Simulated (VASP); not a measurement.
# BAs in VASP: further runs

The runs below take BAs through single point, with r2SCAN+rVV10.

Everything below comes from runs of VASP 6.6.1. Logs are shortened: lines on timing, memory, paths and dates and some standing lists are left out, and cuts for length are marked.

**1. The cell of the first run**

The cell holds a repeated cell, 18 atoms: a = 3.375 Å, b = 3.375 Å, c = 24.802 Å, α = 90.00°, β = 90.00°, γ = 120.00°.

**2. Single point, r2SCAN+rVV10**

Contents of POSCAR:

```
BAs
1.0
    3.3751600289      0.0000000289      0.0000000000
   -1.6875800395      2.9229743124      0.0000000000
    0.0000000000      0.0000000000     24.8022598047
B As
9 9
Direct
    0.0000000000      0.0000000000      0.0000000000
    0.3333333333      0.6666666667      0.1111111111
    0.6666666667      0.3333333333      0.2222222222
    0.0000000000      0.0000000000      0.3333333333
    0.3333333333      0.6666666667      0.4444444444
    0.6666666667      0.3333333333      0.5555555556
    0.0000000000      0.0000000000      0.6666666667
    0.3333333333      0.6666666667      0.7777777778
    0.6666666667      0.3333333333      0.8888888889
    0.0000000000      0.0000000000      0.0833333367
    0.3333333333      0.6666666667      0.1944444478
    0.6666666667      0.3333333333      0.3055555589
    0.0000000000      0.0000000000      0.4166666700
    0.3333333333      0.6666666667      0.5277777811
    0.6666666667      0.3333333333      0.6388888923
    0.0000000000      0.0000000000      0.7500000034
    0.3333333333      0.6666666667      0.8611111145
    0.6666666667      0.3333333333      0.9722222256
```

Contents of INCAR.step1:

```
SYSTEM = BAs
PREC     = Accurate       ! precision mode
ENCUT    = 460            ! plane-wave cutoff, eV
ISMEAR   = 0              ! smearing method
SIGMA    = 0.03           ! smearing width, eV
LREAL    = .False.        ! projectors in reciprocal space
LASPH    = .True.         ! aspherical terms in the spheres
NELM     = 120            ! most SCF steps
NBANDS   = 51             ! bands
GGA      = PE             ! functional
ALGO     = Normal         ! electronic algorithm
EDIFF    = 1E-5           ! SCF threshold, eV
LWAVE    = .True.         ! write WAVECAR
LCHARG   = .False.        ! write CHGCAR
GGA_COMPAT= .False.
```

Contents of INCAR.step2:

```
SYSTEM = BAs
PREC     = Accurate       ! precision mode
ENCUT    = 460            ! plane-wave cutoff, eV
EDIFF    = 1E-6           ! SCF threshold, eV
ISMEAR   = 0              ! smearing method
SIGMA    = 0.03           ! smearing width, eV
LREAL    = .False.        ! projectors in reciprocal space
LASPH    = .True.         ! aspherical terms in the spheres
NELM     = 120            ! most SCF steps
ALGO     = Normal         ! electronic algorithm
ISIF     = 2              ! what is computed and relaxed
LWAVE    = .False.        ! write WAVECAR
LCHARG   = .False.        ! write CHGCAR
METAGGA  = R2SCAN         ! meta-GGA
LMIXTAU  = .True.       
LUSE_VDW = .True.       
IVDW_NL  = 2            
BPARAM   = 11.95        
CPARAM   = 0.0093       
NBANDS   = 51             ! bands
ISTART   = 1            
GGA_COMPAT= .False.
```

Contents of KPOINTS:

```
regular mesh
0
Gamma
  8 8 2
  0 0 0
```

Potentials or basis: VASP PAW PBE potentials, release 64 (B, As).

Run with:

```console
> cat potpaw_PBE.64/B/POTCAR potpaw_PBE.64/As/POTCAR > POTCAR
> cp INCAR.step1 INCAR
> mpirun -np 1 vasp_std > vasp.out
> cp INCAR.step2 INCAR
> mpirun -np 1 vasp_std > vasp.out
```

OUTCAR:

```text
SYSTEM = BAs
   PREC = Accurate
   ENCUT = 460
   EDIFF = 1E-6
   ISMEAR = 0
   LREAL = .False.
   LASPH = .True.
   NELM = 120
   ISIF = 2
   METAGGA = R2SCAN
   IVDW_NL = 2
   BPARAM = 11.95
   ISTART = 1

 ion  position               nearest neighbor table
   1  0.000  0.000  0.000-  18 2.07  18 2.07  18 2.07  10 2.07
   2  0.333  0.667  0.111-  10 2.07  10 2.07  10 2.07  11 2.07
   3  0.667  0.333  0.222-  11 2.07  11 2.07  11 2.07  12 2.07
   4  0.000  0.000  0.333-  12 2.07  12 2.07  12 2.07  13 2.07
   5  0.333  0.667  0.444-  13 2.07  13 2.07  13 2.07  14 2.07
   6  0.667  0.333  0.556-  14 2.07  14 2.07  14 2.07  15 2.07
[... 10 lines left out ...]
  17  0.333  0.667  0.861-   9 2.07   9 2.07   9 2.07   8 2.07
  18  0.667  0.333  0.972-   1 2.07   1 2.07   1 2.07   9 2.07

  LATTYP: Found a hexagonal cell.
 ALAT       =     3.3751600289
 C/A-ratio  =     7.3484692851

  Lattice vectors:

 A1 = (   3.3751600289,   0.0000000289,   0.0000000000)
 A2 = (  -1.6875800395,   2.9229743124,   0.0000000000)
 A3 = (   0.0000000000,   0.0000000000,  24.8022598047)

Analysis of symmetry for initial positions (statically):
=====================================================================
 Subroutine PRICEL returns following result:

  LATTYP: Found a face centered cubic cell.
 ALAT       =     4.7731971122

  Lattice vectors:

 A1 = (   1.6875800226,  -0.9743247611,   2.7558066447)
 A2 = (  -0.0000000169,   1.9486495513,   2.7558066447)
 A3 = (  -1.6875800058,  -0.9743247903,   2.7558066447)

   9 primitive cells build up your supercell.

 Routine SETGRP: Setting up the symmetry group for a
 hexagonal supercell.

 Subroutine GETGRP returns: Found  6 space group operations
 (whereof  6 operations were pure point group operations)
 out of a pool of 24 trial point group operations.

The static configuration has the point symmetry C_3v.

Analysis of symmetry for dynamics (positions and initial velocities):
=====================================================================
 Subroutine PRICEL returns following result:

  LATTYP: Found a face centered cubic cell.
 ALAT       =     4.7731971122

  Lattice vectors:

 A1 = (   1.6875800226,  -0.9743247611,   2.7558066447)
 A2 = (  -0.0000000169,   1.9486495513,   2.7558066447)
 A3 = (  -1.6875800058,  -0.9743247903,   2.7558066447)

   9 primitive cells build up your supercell.

 Routine SETGRP: Setting up the symmetry group for a
 hexagonal supercell.

 Subroutine GETGRP returns: Found  6 space group operations
 (whereof  6 operations were pure point group operations)
 out of a pool of 24 trial point group operations.

The dynamic configuration has the point symmetry C_3v.

 Subroutine INISYM returns: Found  6 space group operations
 (whereof  6 operations are pure point group operations),
 and found     9 'primitive' translations

----------------------------------------------------------------------------------------

                                     Primitive cell

  volume of cell :      27.1874

  direct lattice vectors                    reciprocal lattice vectors
     1.687580023 -0.974324761  2.755806645     0.296282249 -0.171058633  0.120956720
    -0.000000017  1.948649551  2.755806645    -0.000000003  0.342117271  0.120956720
    -1.687580006 -0.974324790  2.755806645    -0.296282246 -0.171058638  0.120956720

  length of vectors
     3.375160046  3.375160046  3.375160046     0.362870163  0.362870163  0.362870163

  position of ions in fractional coordinates (direct lattice)
     0.000000000  0.000000000  0.000000000
     0.250000010  0.250000010  0.250000010

  ion indices of the primitive-cell ions
   primitive index   ion index
                 1           1
                 2          10

----------------------------------------------------------------------------------------

 KPOINTS: regular mesh

Automatic generation of k-mesh.
 Grid dimensions read from file:
 generate k-points for:    8    8    2

 Generating k-lattice:

  Cartesian coordinates                     Fractional coordinates (reciprocal lattice)
     0.037035281  0.021382330  0.000000000     0.125000000  0.000000000  0.000000000
    -0.000000000  0.042764659  0.000000000     0.000000000  0.125000000  0.000000000
     0.000000000  0.000000000  0.020159453     0.000000000  0.000000000  0.500000000

  Length of vectors
     0.042764659  0.042764659  0.020159453

  Shift w.r.t. Gamma in fractional coordinates (k-lattice)
     0.000000000  0.000000000  0.000000000

 Subroutine IBZKPT returns following result:
 ===========================================

 Found     20 irreducible k-points:

 Following reciprocal coordinates:
            Coordinates               Weight
  0.000000  0.000000  0.000000      1.000000
  0.125000 -0.000000  0.000000      6.000000
  0.250000 -0.000000  0.000000      6.000000
  0.375000 -0.000000  0.000000      6.000000
  0.500000 -0.000000  0.000000      3.000000
  0.125000  0.125000  0.000000      6.000000
[... 12 lines left out ...]
  0.250000  0.250000  0.500000      6.000000
  0.375000  0.250000  0.500000      6.000000
   k-points           NKPTS =     20   k-points in BZ     NKDIM =     20   number of bands    NBANDS=     51
   number of dos      NEDOS =    301   number of ions     NIONS =     18
   total plane-waves  NPLWV = 103680
   dimension x,y,z NGX =    24 NGY =   24 NGZ =  180
   dimension x,y,z NGXF=    48 NGYF=   48 NGZF=  360
   ions per type =               9   9
   NGX,Y,Z   is equivalent  to a cutoff of  11.82, 11.82, 12.07 a.u.
   NGXF,Y,Z  is equivalent  to a cutoff of  23.64, 23.64, 24.13 a.u.
 SYSTEM =  BAs
   PREC   = accura    normal or accurate (medium, high low for compatibility)
   ISTART =      1    job   : 0-new  1-cont  2-samecut
   ICHARG =      0    charge: 1-file 2-atom 10-const
   ISPIN  =      1    spin polarized calculation?
   LNONCOLLINEAR =      F non collinear calculations
   LSORBIT =      F    spin-orbit coupling
   LASPH  =      T    aspherical Exc in radial PAW
   ENCUT  =  460.0 eV  33.81 Ry    5.81 a.u.   5.90  5.90 43.37*2*pi/ulx,y,z
   NELM   =    120;   NELMIN=  2; NELMDL=  0     # of ELM steps
   EDIFF  = 0.1E-05   stopping-criterion for ELM
   LREAL  =      F    real-space projection
   EDIFFG = 0.1E-04   stopping-criterion for IOM
   NSW    =      0    number of steps for IOM
   IBRION =     -1    ionic relax: 0-MD 1-quasi-New 2-CG
   NFREE  =      0    steps in history (QN), initial steepest desc. (CG)
   ISIF   =      2    stress and relaxation
   ISYM   =      2    0-nonsym 1-usesym 2-fastsym
   POTIM  = 0.5000    time-step for ionic-motion
   TEBEG  =    0.0;   TEEND  =   0.0 temperature during run
   PSTRESS=    0.0 pullay stress
   NELECT =      72.0000    total number of electrons
   NUPDOWN=      -1.0000    fix difference up-down
   EMIN   =  10.00;   EMAX   =-10.00  energy-range for DOS
   EFERMI =   0.00;   METHOD = LEGACY
   ISMEAR =     0;   SIGMA  =   0.03  broadening in eV -4-tet -1-fermi 0-gaus
   EFERMI_NEDOS =   21; number of points for ismear=-14 and -15
   IALGO  =     38    algorithm
   IMIX   =      4    mixing-type and parameters
     AMIX     =   0.40;   BMIX     =  1.00
     AMIX_MAG =   1.60;   BMIX_MAG =  1.00
  volume/ion in A,a.u.               =      13.59        91.73
  Fermi-wavevector in a.u.,A,eV,Ry     =   1.088885  2.057695 16.132035  1.185671
  Thomas-Fermi vector in A             =   2.225077
   LORBIT       =      0    0 simple, 1 ext, 2 COOP (PROOUT), +10 PAW based schemes
   METAGGA = R2SCAN    functional components
   LHFCALC =     F    Hartree Fock is set to
   AEXX    =    0.0000 exact exchange contribution
   IVDW_NL    =     2    kernel type
   BPARAM     =11.9500
   IVDW    =     0    specifies the selected vdW correction
   LEPSILON=     F    determine dielectric tensor
   LRPA    =     F    only Hartree local field effects (RPA)
 non-spin polarized calculation
 Gauss-broadening in eV      SIGMA  =   0.03
  energy-cutoff  :      460.00
  volume of cell :      244.69
 maximum number of plane-waves:      5512
 NGX is ok and might be reduce to    24
   NGX = 11   NGY = 11   NGZ = 87

 number of electron      71.9999988 magnetization

 Free energy of the ion-electron system (eV)
  ---------------------------------------------------
  ext. energy  EPLUGINS =         0.00000000
  ---------------------------------------------------
  free energy    TOTEN  =      -199.23206911 eV

  energy without entropy =     -199.23206911  energy(sigma->0) =     -199.23206911

 E-fermi :   6.2447     XC(G=0): -11.1801

 val. band max:        6.0526605350   @ k =   0.0000   0.0000   0.0000
 cond. band min:       7.4339047683   @ k =   0.3750  -0.0000   0.5000
 fundamental gap:      1.3812442333
 Fermi energy:         6.2446553092

 k-point     1 :       0.0000    0.0000    0.0000
  band No.  band energies     occupation
      1     -10.1392      2.00000
      2      -9.9257      2.00000
      3      -9.9257      2.00000
      4      -9.2987      2.00000
      5      -9.2987      2.00000
      6      -8.3245      2.00000
[... 40 lines left out ...]
     47       9.7280      0.00000
     48      10.0023      0.00000

 k-point     2 :       0.1250   -0.0000    0.0000
  band No.  band energies     occupation
      1      -9.8990      2.00000
      2      -9.6875      2.00000
      3      -9.6859      2.00000
      4      -9.0654      2.00000
      5      -9.0621      2.00000
      6      -8.0997      2.00000
[... 40 lines left out ...]
     47      10.2724      0.00000
     48      10.3635      0.00000

 k-point     3 :       0.2500   -0.0000    0.0000
  band No.  band energies     occupation
      1      -9.1934      2.00000
      2      -8.9946      2.00000
      3      -8.9780      2.00000
      4      -8.3980      2.00000
      5      -8.3628      2.00000
      6      -7.4744      2.00000
[... 856 lines left out ...]
     47      11.9118      0.00000
     48      12.1065      0.00000

 k-point    20 :       0.3750    0.2500    0.5000
  band No.  band energies     occupation
      1      -6.4823      2.00000
      2      -6.4387      2.00000
      3      -6.4387      2.00000
      4      -6.2812      2.00000
      5      -6.2812      2.00000
      6      -6.0076      2.00000
[... 40 lines left out ...]
     47      12.0438      0.00000
     48      12.0438      0.00000
 [bands above 48 left out]

------------------------ aborting loop because EDIFF is reached ----------------------------------------

  FORCE on cell =-STRESS in cart. coord.  units (eV):
  Direction    XX          YY          ZZ          XY          YZ          ZX
  --------------------------------------------------------------------------------------
  -------------------------------------------------------------------------------------
  Total        0.9029123      0.9029123      0.8358006     -0.0000000      0.0000000     -0.0000000
  in kB        5.9121514      5.9121514      5.4727127     -0.0000000      0.0000000     -0.0000000
  external PRESSURE =       5.7656718 kB  Pullay stress =       0.0000000 kB

 VOLUME and BASIS-vectors are now :
 -----------------------------------------------------------------------------
  energy-cutoff  :      460.00
  volume of cell :      244.69
      direct lattice vectors                 reciprocal lattice vectors
     3.375160029  0.000000029  0.000000000     0.296282246  0.171058638  0.000000000
    -1.687580040  2.922974312  0.000000000    -0.000000003  0.342117271  0.000000000
     0.000000000  0.000000000 24.802259805     0.000000000  0.000000000  0.040318907

 POSITION                                       TOTAL-FORCE (eV/Angst)
 -----------------------------------------------------------------------------------
      0.00000      0.00000      0.00000         0.000000      0.000000     -0.001642
     -0.00000      1.94865      2.75581        -0.000000      0.000000     -0.001642
      1.68758      0.97432      5.51161        -0.000000     -0.000000     -0.001642
      0.00000      0.00000      8.26742        -0.000000      0.000000     -0.001642
     -0.00000      1.94865     11.02323        -0.000000     -0.000000     -0.001642
      1.68758      0.97432     13.77903        -0.000000      0.000000     -0.001642
[... 10 lines left out ...]
     -0.00000      1.94865     21.35750         0.000000     -0.000000      0.001642
      1.68758      0.97432     24.11331         0.000000     -0.000000      0.001642
 -----------------------------------------------------------------------------------
    total drift:                               -0.000002      0.000001     -0.003034

  FREE ENERGIE OF THE ION-ELECTRON SYSTEM (eV)
  ---------------------------------------------------
  free  energy   TOTEN  =      -199.2320691111 eV

  energy  without entropy=     -199.2320691111  energy(sigma->0) =     -199.23206911
```

Run time: 24 min. Hardware: 1 thread of Oxide Virtual Turin-like, shared host; peak memory 0.76 GiB.

Results:

```
Free energy            : -199.2321 eV
Pressure               : 0.6 GPa
Band gap on the k mesh : 1.38 eV
```

Levels at points of the mesh, in eV from the valence-band top:
| k point | band 34 | band 35 | band 36 | band 37 | band 38 | band 39 |
| --- | --- | --- | --- | --- | --- | --- |
| (0.00, 0.00, 0.00) | 0.00 | 0.00 | 0.00 | 2.99 | 2.99 | 3.15 |
| (0.50, 0.00, 0.00) | -2.26 | -2.06 | -2.06 | 1.57 | 1.65 | 1.75 |
| (0.00, 0.00, 0.50) | -0.11 | -0.11 | -0.11 | 2.97 | 3.05 | 3.05 |
| (0.50, 0.00, 0.50) | -2.36 | -1.94 | -1.94 | 1.60 | 1.60 | 2.02 |

Caveat: the PAW data sets were made with another functional, which shifts forces and pressure a little.

**3. Single point, r2SCAN+rVV10**

Contents of POSCAR:

```
BAs
1.0
    3.3751600163      0.0000000000      0.0000000000
   -1.6875800582      2.9229743378      0.0000000000
    0.0000000000      0.0000000000     24.8022598047
B As
9 9
Direct
    0.0000000000      0.0000000000      0.0000000000
    0.3333330000      0.6666670000      0.1111111201
    0.6666670000      0.3333330000      0.2222222402
    0.0000000000      0.0000000000      0.3333333199
    0.3333330000      0.6666670000      0.4444444400
    0.6666670000      0.3333330000      0.5555555600
    0.0000000000      0.0000000000      0.6666666801
    0.3333330000      0.6666670000      0.7777777598
    0.6666670000      0.3333330000      0.8888888799
    0.0000000000      0.0000000000      0.0833333501
    0.3333330000      0.6666670000      0.1944444299
    0.6666670000      0.3333330000      0.3055555500
    0.0000000000      0.0000000000      0.4166666700
    0.3333330000      0.6666670000      0.5277777901
    0.6666670000      0.3333330000      0.6388889102
    0.0000000000      0.0000000000      0.7499999899
    0.3333330000      0.6666670000      0.8611111100
    0.6666670000      0.3333330000      0.9722222301
```

Contents of INCAR.step1:

```
PREC = Accurate
ENCUT = 460
ISMEAR = 0
SIGMA = 0.03
LREAL = F
LASPH = T
NELM = 120
NBANDS = 51
GGA = PE
ALGO = Normal
EDIFF = 1E-5
LWAVE = T
LCHARG = F
GGA_COMPAT = F
```

Contents of INCAR.step2:

```
PREC = Accurate
ENCUT = 460
EDIFF = 1E-6
ISMEAR = 0
SIGMA = 0.03
LREAL = F
LASPH = T
NELM = 120
ALGO = Normal
ISIF = 2
LWAVE = F
LCHARG = F
METAGGA = R2SCAN
LMIXTAU = T
LUSE_VDW = T
IVDW_NL = 2
BPARAM = 11.95
CPARAM = 0.0093
NBANDS = 51
ISTART = 1
GGA_COMPAT = F
```

Contents of KPOINTS:

```
Automatic mesh
0
Gamma
  8 8 2
```

Potentials or basis: VASP PAW PBE potentials, release 64 (B, As).

Run with:

```console
> cat potpaw_PBE.64/B/POTCAR potpaw_PBE.64/As/POTCAR > POTCAR
> cp INCAR.step1 INCAR
> mpirun -np 1 vasp_std > vasp.out
> cp INCAR.step2 INCAR
> mpirun -np 1 vasp_std > vasp.out
```

Run time: 33 min. Hardware: 1 thread of Oxide Virtual Turin-like, shared host; peak memory 0.77 GiB.

The run converged. Its results:

- Free energy: -199.2321 eV
- Pressure: 0.6 GPa
- Band gap on the k mesh: 1.38 eV

Levels at points of the mesh, in eV from the valence-band top:
```csv
k point,band 32,band 33,band 34,band 35,band 36,band 37,band 38,band 39,band 40,band 41
"(0.00, 0.00, 0.00)",-0.39,-0.39,0.00,0.00,0.00,2.99,2.99,3.15,3.15,3.44
"(0.50, 0.00, 0.00)",-2.76,-2.26,-2.26,-2.06,-2.06,1.57,1.65,1.75,1.75,2.39
"(0.00, 0.00, 0.50)",-0.55,-0.11,-0.11,-0.11,-0.11,2.97,3.05,3.05,3.28,3.28
"(0.50, 0.00, 0.50)",-2.99,-2.36,-2.36,-1.94,-1.94,1.60,1.60,2.02,2.02,2.02
```

Caveat: the PAW data sets were made with another functional, which shifts forces and pressure a little.
